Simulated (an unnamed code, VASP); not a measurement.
**Li2ScS2 in VASP and in the unnamed code**

```
CELL_PARAMETERS angstrom
-3.68031 0.00000 0.00000
0.00000 6.37449 0.00000
1.84016 -1.06242 -6.96599
ATOMIC_POSITIONS crystal
Li 0.44633 0.81544 0.89267
Li 0.94633 0.31544 0.89267
Li 0.05367 0.68456 0.10733
Li 0.55367 0.18456 0.10733
Sc 0.25000 0.75000 0.50000
Sc 0.75000 0.25000 0.50000
S 0.63247 0.87749 0.26494
S 0.13247 0.37749 0.26494
S 0.86753 0.62251 0.73506
S 0.36753 0.12251 0.73506
```

Alike in both runs: task single point; functional PBE; k mesh 6 × 4 × 6; occupations gaussian, width 0.2 eV; no spin polarisation.

|  | VASP | unnamed code |
| --- | --- | --- |
| version | VASP 6.6.1 | unnamed code |
| potentials or method | VASP PAW PBE potentials, release 64 (Li_sv, Sc_sv, S) | scalar-relativistic, plane waves, PAW |
| plane-wave cutoff (eV) | 520 | 420 |
| valence electrons in the cell | 58 | 58 |

|  | VASP | unnamed code | unnamed code less VASP |
| --- | --- | --- | --- |
| gap on the k mesh at the Fermi level (eV) | none | none | - |
| rms of the force components (eV/Å) | 0.007 | 0.003 | -0.0038 |

Atom by atom the forces differ by 0.005 eV/Å (rms over components). A gap of «none» marks a metal or a gap that the smearing closes. The functional is the same, so the differences come from potentials, cutoffs and numerics.

Noted on VASP's run: the cutoff is under 1.25 times that of the potentials, so the pressure is a little rough.

Run times:

|  | VASP | unnamed code |
| --- | --- | --- |
| wall time | not given | 11 s |
| run on | 1 core | 1 thread |
| processor | Intel Xeon Platinum 8488C (Sapphire Rapids) | Intel Xeon Platinum 8375C (Ice Lake) |
| launch command | `mpirun -np 1 vasp_std > vasp.out` | `dft run input.yaml --threads 1 --pin off --max-ram 2560MiB --backend cpu --events-out ev --progress --plain --runs-dir out` |

Each run was timed once on a host shared with other jobs, which can slow it. A run may also have computed things that aren't shown. The unnamed code was a development build.
